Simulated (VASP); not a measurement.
Si4BN3, 8 atoms in the cell. Symmetry: Pm-3m, No. 221, cubic system. The conventional cell has a = 4.203 Å, b = 4.203 Å, c = 4.203 Å, α = 90.00°, β = 90.00°, γ = 90.00°. Within 2.8 Å of Si (site symmetry 4/mmm) lie 2 B at 2.10 Å and 4 N at 2.10 Å. Within 2.8 Å of Si (site symmetry m-3m) lie 6 N at 2.10 Å. Within 2.8 Å of B (site symmetry m-3m) lie 6 Si at 2.10 Å. N (site symmetry 4/mmm) has 6 Si at 2.10 Å within 2.8 Å. The cell was generated, and may not be a known phase.

- Program: VASP 6.6.1
- Task: single point
- Functional: PBE
- Potentials or basis: VASP PAW PBE potentials, release 64 (Si, B, N)
- Cutoff: 600 eV
- k mesh: 4 × 4 × 4
- Occupations: gaussian, width 0.2 eV
- Spin: no spin polarisation
- Dipole correction: no
- Further INCAR settings: ALGO = Normal; EDIFF = 1e-06; NBANDS = 27

Potentials or basis: VASP PAW PBE potentials, release 64 (Si, B, N).

Command:

```bash
$ cat potpaw_PBE.64/Si/POTCAR potpaw_PBE.64/B/POTCAR potpaw_PBE.64/N/POTCAR > POTCAR
$ mpirun -np 1 vasp_std > vasp.out
```

Hardware: 1 thread of AMD EPYC (Zen 4), on a shared host.

Task: How long does it take, and how much memory?

Result: Run time: 35 s on 1 thread of AMD EPYC (Zen 4), on a shared host, peak memory 0.17 GiB. Counts: scf iterations 14, k points 10.
